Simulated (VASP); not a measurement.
Wanted: the native input for a VASP 6.6.1 run.

```yaml
Task: single point
Functional: RPBE
Dispersion: D4
Potentials_or_basis: VASP PAW PBE potentials, release 64 (As, Al)
Cutoff: 500 eV
k_mesh: 8 × 8 × 8
Occupations: fermi-dirac, width 0.05 eV
Spin: no spin polarisation
Dipole_correction: no
Further_INCAR_settings: ALGO = Normal; EDIFF = 1e-06; NBANDS = 11
```

The structure of AlAs lies in POSCAR:

```
AlAs
1.0
    0.0000000000      2.8304000000      2.8304000000
    2.8304000000      0.0000000000      2.8304000000
    2.8304000000      2.8304000000      0.0000000000
As Al
1 1
Direct
    0.7500000000      0.7500000000      0.7500000000
    0.0000000000      0.0000000000      0.0000000000
```

These files were run (other wordings do the same):

INCAR

```
PREC = Accurate
ENCUT = 500
EDIFF = 1E-6
ISMEAR = -1
SIGMA = 0.05
LREAL = F
LASPH = T
NELM = 120
ALGO = Normal
ISIF = 2
LWAVE = F
LCHARG = T
GGA = RP
IVDW = 13
LELF = T
LVHAR = T
NBANDS = 11
GGA_COMPAT = F
```

KPOINTS

```
Automatic mesh
0
Gamma
  8 8 8
```

Potentials or basis: VASP PAW PBE potentials, release 64 (As, Al).

Command:

```sh
$ cat potpaw_PBE.64/As/POTCAR potpaw_PBE.64/Al/POTCAR > POTCAR
$ mpirun -np 1 vasp_std > vasp.out
```

Results of the run:

The pressure is -1.0 GPa and the band gap on the k mesh is 1.51 eV, indirect (least direct gap 2.19 eV). The dispersion energy per atom is -0.629 eV.

Caveat: the PAW data sets were made with another functional, which shifts forces and pressure a little.

Wall time 40 s on 1 thread of AMD EPYC 7R13, with other jobs on the host, peak memory 0.14 GiB.
